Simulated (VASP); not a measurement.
# TaCr (P1) in VASP: single point with PBE

Aim: the single point of TaCr with PBE.

Program: VASP 6.6.1. These are calculated values, not measurements. Logs are shortened: lines on timing, memory, paths and dates and some standing lists are left out, and cuts for length are marked.

## Step 1: The cell of the first run

The typed cell holds 2 atoms: a = 2.827 Å, b = 2.804 Å, c = 4.688 Å, α = 93.97°, β = 89.89°, γ = 113.95°.

## Step 2: Single point, PBE, collinear spin, ferromagnetic start

The input, INCAR:

```
  PREC = Accurate
  ENCUT = 500
  EDIFF = 1E-6
  ISMEAR = -1
  SIGMA = 0.15
  LREAL = F
  LASPH = T
  NELM = 200
  ALGO = Normal
  ISIF = 2
  LWAVE = F
  LCHARG = F
  ISPIN = 2
  MAGMOM = 3 4
  LORBIT = 11
  LMAXMIX = 4
  GGA = PE
  NBANDS = 22
  GGA_COMPAT = F
```

The input, KPOINTS:

```
Automatic mesh
0
Gamma
  3 3 2
  0 0 0.5
```

The input, POSCAR:

```
TaCr
1.0
    2.8225100000      0.1551620000      0.0057750000
   -1.2768810000      2.4947070000     -0.0972070000
    0.0094310000     -0.1778500000      4.6850150000
Ta Cr
1 1
Direct
    1.0184580000      0.7667120000      0.9673020000
    1.2356620000      1.2646100000      1.3943210000
```

Potentials or basis: VASP PAW PBE potentials, release 64 (Ta_pv, Cr_pv).

The run is started by

```bash
$ cat potpaw_PBE.64/Ta_pv/POTCAR potpaw_PBE.64/Cr_pv/POTCAR > POTCAR
$ mpirun -np 1 vasp_std > vasp.out
```

OUTCAR:

```text
PREC = Accurate
   ENCUT = 500
   EDIFF = 1E-6
   ISMEAR = -1
   LREAL = F
   LASPH = T
   NELM = 200
   ISIF = 2
   ISPIN = 2
   LORBIT = 11
   GGA = PE

 ion  position               nearest neighbor table
   1  0.018  0.767  0.967-   2 2.29   2 2.73   2 2.95   2 3.06   2 3.12   2 3.33
   2  0.236  0.265  0.394-   1 2.29   1 2.73   1 2.95   1 3.06   1 3.12   1 3.33

  LATTYP: Found a triclinic cell.
 ALAT       =     2.8041821098
 B/A-ratio  =     1.0080577636
 C/A-ratio  =     1.6719309978
 COS(alpha) =     0.0019678089
 COS(beta)  =     0.0693035311
 COS(gamma) =     0.4058999130

  Lattice vectors:

 A1 = (   1.2768810000,  -2.4947070000,   0.0972070000)
 A2 = (   2.8225100000,   0.1551620000,   0.0057750000)
 A3 = (   0.0094310000,  -0.1778500000,   4.6850150000)

Analysis of symmetry for initial positions (statically):
=====================================================================
 Subroutine PRICEL returns:
 Original cell was already a primitive cell.

 Routine SETGRP: Setting up the symmetry group for a
 triclinic supercell.

 Subroutine GETGRP returns: Found  1 space group operations
 (whereof  1 operations were pure point group operations)
 out of a pool of  2 trial point group operations.

The static configuration has the point symmetry C_1 .

Analysis of symmetry for dynamics (positions and initial velocities):
=====================================================================
 Subroutine PRICEL returns:
 Original cell was already a primitive cell.

 Routine SETGRP: Setting up the symmetry group for a
 triclinic supercell.

 Subroutine GETGRP returns: Found  1 space group operations
 (whereof  1 operations were pure point group operations)
 out of a pool of  2 trial point group operations.

The dynamic configuration has the point symmetry C_1 .

Analysis of structural, dynamic, and magnetic symmetry:
=====================================================================
 Subroutine PRICEL returns:
 Original cell was already a primitive cell.

 Routine SETGRP: Setting up the symmetry group for a
 triclinic supercell.

 Subroutine GETGRP returns: Found  1 space group operations
 (whereof  1 operations were pure point group operations)
 out of a pool of  2 trial point group operations.

The overall configuration has the point symmetry C_1 .

 Subroutine INISYM returns: Found  1 space group operations
 (whereof  1 operations are pure point group operations),
 and found     1 'primitive' translations

----------------------------------------------------------------------------------------

                                     Primitive cell

  volume of cell :      33.8692

  direct lattice vectors                    reciprocal lattice vectors
     2.822510000  0.155162000  0.005775000     0.344574063  0.176599626  0.006010347
    -1.276881000  2.494707000 -0.097207000    -0.021493367  0.390426794  0.014864437
     0.009431000 -0.177850000  4.685015000    -0.000870695  0.007883081  0.213747494

  length of vectors
     2.826777546  2.804182110  4.688398993     0.387240025  0.391300393  0.213894583

  position of ions in fractional coordinates (direct lattice)
     0.018458000  0.766712000  0.967302000
     0.235662000  0.264610000  0.394321000

  ion indices of the primitive-cell ions
   primitive index   ion index
                 1           1
                 2           2

----------------------------------------------------------------------------------------

 KPOINTS: Automatic mesh

Automatic generation of k-mesh.
 Grid dimensions read from file:
 generate k-points for:    3    3    2

 Generating k-lattice:

  Cartesian coordinates                     Fractional coordinates (reciprocal lattice)
     0.114858021  0.058866542  0.002003449     0.333333333  0.000000000  0.000000000
    -0.007164456  0.130142265  0.004954812    -0.000000000  0.333333333 -0.000000000
    -0.000435348  0.003941541  0.106873747     0.000000000  0.000000000  0.500000000

  Length of vectors
     0.129080008  0.130433464  0.106947291

  Shift w.r.t. Gamma in fractional coordinates (k-lattice)
     0.000000000  0.000000000  0.500000000

 Subroutine IBZKPT returns following result:
 ===========================================

 Found      9 irreducible k-points:

 Following reciprocal coordinates:
            Coordinates               Weight
  0.000000  0.000000  0.250000      2.000000
  0.333333  0.000000  0.250000      2.000000
 -0.333333  0.000000  0.250000      2.000000
  0.000000  0.333333  0.250000      2.000000
  0.333333  0.333333  0.250000      2.000000
 -0.333333  0.333333  0.250000      2.000000
  0.000000 -0.333333  0.250000      2.000000
  0.333333 -0.333333  0.250000      2.000000
 -0.333333 -0.333333  0.250000      2.000000
   k-points           NKPTS =      9   k-points in BZ     NKDIM =      9   number of bands    NBANDS=     22
   number of dos      NEDOS =    301   number of ions     NIONS =      2
   total plane-waves  NPLWV =  17280
   dimension x,y,z NGX =    24 NGY =   20 NGZ =   36
   dimension x,y,z NGXF=    48 NGYF=   40 NGZF=   72
   ions per type =               1   1
   NGX,Y,Z   is equivalent  to a cutoff of  14.11, 11.86, 12.77 a.u.
   NGXF,Y,Z  is equivalent  to a cutoff of  28.23, 23.71, 25.53 a.u.
 SYSTEM =  unknown system
   PREC   = accura    normal or accurate (medium, high low for compatibility)
   ISTART =      0    job   : 0-new  1-cont  2-samecut
   ICHARG =      2    charge: 1-file 2-atom 10-const
   ISPIN  =      2    spin polarized calculation?
   LNONCOLLINEAR =      F non collinear calculations
   LSORBIT =      F    spin-orbit coupling
   LASPH  =      T    aspherical Exc in radial PAW
   ENCUT  =  500.0 eV  36.75 Ry    6.06 a.u.   5.15  5.11  8.55*2*pi/ulx,y,z
   NELM   =    200;   NELMIN=  2; NELMDL= -5     # of ELM steps
   EDIFF  = 0.1E-05   stopping-criterion for ELM
   LREAL  =      F    real-space projection
   EDIFFG = 0.1E-04   stopping-criterion for IOM
   NSW    =      0    number of steps for IOM
   IBRION =     -1    ionic relax: 0-MD 1-quasi-New 2-CG
   NFREE  =      0    steps in history (QN), initial steepest desc. (CG)
   ISIF   =      2    stress and relaxation
   ISYM   =      2    0-nonsym 1-usesym 2-fastsym
   POTIM  = 0.5000    time-step for ionic-motion
   TEBEG  =    0.0;   TEEND  =   0.0 temperature during run
   PSTRESS=    0.0 pullay stress
   NELECT =      23.0000    total number of electrons
   NUPDOWN=      -1.0000    fix difference up-down
   EMIN   =  10.00;   EMAX   =-10.00  energy-range for DOS
   EFERMI =   0.00;   METHOD = LEGACY
   ISMEAR =    -1;   SIGMA  =   0.15  broadening in eV -4-tet -1-fermi 0-gaus
   EFERMI_NEDOS =   21; number of points for ismear=-14 and -15
   IALGO  =     38    algorithm
   IMIX   =      4    mixing-type and parameters
     AMIX     =   0.40;   BMIX     =  1.00
     AMIX_MAG =   1.60;   BMIX_MAG =  1.00
  volume/ion in A,a.u.               =      16.93       114.28
  Fermi-wavevector in a.u.,A,eV,Ry     =   1.438961  2.719242 28.172351  2.070609
  Thomas-Fermi vector in A             =   2.557870
   LORBIT       =     11    0 simple, 1 ext, 2 COOP (PROOUT), +10 PAW based schemes
   GGA     = PE    functional components
   LHFCALC =     F    Hartree Fock is set to
   AEXX    =    0.0000 exact exchange contribution
   IVDW    =     0    specifies the selected vdW correction
   LEPSILON=     F    determine dielectric tensor
   LRPA    =     F    only Hartree local field effects (RPA)
 spin polarized calculation
  energy-cutoff  :      500.00
  volume of cell :       33.87
 maximum number of plane-waves:       869
 NGX is ok and might be reduce to    24
   NGX = 11   NGY = 11   NGZ = 17

 number of electron      23.0000002 magnetization       1.0363294

 Free energy of the ion-electron system (eV)
  ---------------------------------------------------
  ext. energy  EPLUGINS =         0.00000000
  ---------------------------------------------------
  free energy    TOTEN  =       -19.80467365 eV

  energy without entropy =      -19.57831065  energy(sigma->0) =      -19.69149215

 E-fermi :   6.4728     XC(G=0): -12.2024

 val. band max:        6.4630803527   @ k =  -0.3333   0.0000   0.2500
 cond. band min:       6.4848161573   @ k =   0.0000  -0.3333   0.2500
 fundamental gap:      0.0217358046
 Fermi energy:         6.4728002945

 spin component 1

 k-point     1 :       0.0000    0.0000    0.2500
  band No.  band energies     occupation
      1     -36.9028      1.00000
      2     -36.8460      1.00000
      3     -36.7762      1.00000
      4     -27.6726      1.00000
      5     -27.1761      1.00000
      6     -27.0266      1.00000
[... 14 lines left out ...]
     21      20.0375      0.00000
     22      20.7081      0.00000

 k-point     2 :       0.3333    0.0000    0.2500
  band No.  band energies     occupation
      1     -37.0003      1.00000
      2     -36.8679      1.00000
      3     -36.7968      1.00000
      4     -27.9258      1.00000
      5     -27.5711      1.00000
      6     -27.1565      1.00000
[... 14 lines left out ...]
     21      18.1264      0.00000
     22      20.6932      0.00000

 k-point     3 :      -0.3333    0.0000    0.2500
  band No.  band energies     occupation
      1     -37.0007      1.00000
      2     -36.8688      1.00000
      3     -36.7967      1.00000
      4     -27.9253      1.00000
      5     -27.5679      1.00000
      6     -27.1565      1.00000
[... 14 lines left out ...]
     21      18.3589      0.00000
     22      19.8410      0.00000
[... 101 lines left out ...]
 k-point     8 :       0.3333   -0.3333    0.2500
  band No.  band energies     occupation
      1     -36.9766      1.00000
      2     -36.9135      1.00000
      3     -36.8436      1.00000
      4     -27.9648      1.00000
      5     -27.5263      1.00000
      6     -27.4660      1.00000
[... 14 lines left out ...]
     21      18.7251      0.00000
     22      19.3891      0.00000

 k-point     9 :      -0.3333   -0.3333    0.2500
  band No.  band energies     occupation
      1     -36.9872      1.00000
      2     -36.9447      1.00000
      3     -36.8446      1.00000
      4     -27.9331      1.00000
      5     -27.7877      1.00000
      6     -27.4908      1.00000
[... 14 lines left out ...]
     21      15.5049      0.00000
     22      18.6703      0.00000
 Fermi energy:         6.4728002945

 spin component 2

 k-point     1 :       0.0000    0.0000    0.2500
  band No.  band energies     occupation
      1     -35.8314      1.00000
      2     -35.7327      1.00000
      3     -35.7145      1.00000
      4     -27.7136      1.00000
      5     -27.2216      1.00000
      6     -27.0673      1.00000
[... 14 lines left out ...]
     21      19.9652      0.00000
     22      20.6703      0.00000

 k-point     2 :       0.3333    0.0000    0.2500
  band No.  band energies     occupation
      1     -35.9396      1.00000
      2     -35.7720      1.00000
      3     -35.7124      1.00000
      4     -27.9784      1.00000
      5     -27.6124      1.00000
      6     -27.1947      1.00000
[... 14 lines left out ...]
     21      18.2345      0.00000
     22      20.6620      0.00000

 k-point     3 :      -0.3333    0.0000    0.2500
  band No.  band energies     occupation
      1     -35.9400      1.00000
      2     -35.7720      1.00000
      3     -35.7135      1.00000
      4     -27.9779      1.00000
      5     -27.6089      1.00000
      6     -27.1946      1.00000
[... 14 lines left out ...]
     21      18.5299      0.00000
     22      20.0061      0.00000
[... 101 lines left out ...]
 k-point     8 :       0.3333   -0.3333    0.2500
  band No.  band energies     occupation
      1     -35.9107      1.00000
      2     -35.8810      1.00000
      3     -35.7033      1.00000
      4     -28.0134      1.00000
      5     -27.5636      1.00000
      6     -27.5151      1.00000
[... 14 lines left out ...]
     21      19.0118      0.00000
     22      19.6522      0.00000

 k-point     9 :      -0.3333   -0.3333    0.2500
  band No.  band energies     occupation
      1     -35.9508      1.00000
      2     -35.8916      1.00000
      3     -35.6973      1.00000
      4     -27.9823      1.00000
      5     -27.8303      1.00000
      6     -27.5345      1.00000
[... 14 lines left out ...]
     21      15.7236      0.00000
     22      18.8185      0.00000

------------------------ aborting loop because EDIFF is reached ----------------------------------------

  FORCE on cell =-STRESS in cart. coord.  units (eV):
  Direction    XX          YY          ZZ          XY          YZ          ZX
  --------------------------------------------------------------------------------------
  -------------------------------------------------------------------------------------
  Total       -1.5418763      0.7197759     -0.1035972      0.2338602      1.1350733      0.2577230
  in kB      -72.9382016     34.0488777     -4.9006481     11.0627155     53.6944536     12.1915423
  external PRESSURE =     -14.5966573 kB  Pullay stress =       0.0000000 kB

 VOLUME and BASIS-vectors are now :
 -----------------------------------------------------------------------------
  energy-cutoff  :      500.00
  volume of cell :       33.87
      direct lattice vectors                 reciprocal lattice vectors
     2.822510000  0.155162000  0.005775000     0.344574063  0.176599626  0.006010347
    -1.276881000  2.494707000 -0.097207000    -0.021493367  0.390426794  0.014864437
     0.009431000 -0.177850000  4.685015000    -0.000870695  0.007883081  0.213747494

 POSITION                                       TOTAL-FORCE (eV/Angst)
 -----------------------------------------------------------------------------------
     -0.91778      1.74355      4.45740        -0.523235     -0.910082     -2.515220
      0.33100      0.62656      1.82304         0.523235      0.910082      2.515220
 -----------------------------------------------------------------------------------
    total drift:                               -0.000027     -0.000112     -0.000192

  FREE ENERGIE OF THE ION-ELECTRON SYSTEM (eV)
  ---------------------------------------------------
  free  energy   TOTEN  =       -19.8046736469 eV

  energy  without entropy=      -19.5783106454  energy(sigma->0) =      -19.69149215

 total charge

# of ion       s       p       d       tot
------------------------------------------
    1        0.389   6.166   2.455   9.010
    2        0.373   6.269   4.153  10.796
--------------------------------------------------
tot          0.762  12.435   6.608  19.805

 magnetization (x)

# of ion       s       p       d       tot
------------------------------------------
    1       -0.004  -0.001  -0.073  -0.077
    2        0.011   0.023   1.049   1.083
--------------------------------------------------
tot          0.008   0.022   0.977   1.006
```

Wall time 19 s (1 thread of AMD EPYC 7R43 (Zen 3), shared host); peak memory 0.13 GiB.

What came out:

| Item | Value |
| --- | --- |
| Free energy | -19.8047 eV |
| Pressure | -1.5 GPa |
| Largest force | 2.726 eV/Å |
| Band gap on the k mesh | zero (filled and empty bands overlap) |
| Net moment | 1.04 μB per cell |
| Site moments | Ta -0.08; Cr +1.08 μB |
| Valence electrons inside the program's atomic spheres | Ta 9.01; Cr 10.80 |

Forces on the atoms (eV/Å):
```
Ta  -0.523 -0.910 -2.515
Cr   0.523  0.910  2.515
```

Stress tensor (GPa, compression positive):
```
-7.29  1.11  1.22
 1.11  3.40  5.37
 1.22  5.37 -0.49
```

Caveat: the k points lie up to 0.82 Å⁻¹ apart; an empty level that is flat over the whole mesh marks a ghost state of the potentials, not a band; spin-orbit coupling is left out, which moves the levels of the heavy elements; forces of over 1 eV/Å act on the atoms, so gaps and moduli don't describe the material at rest.
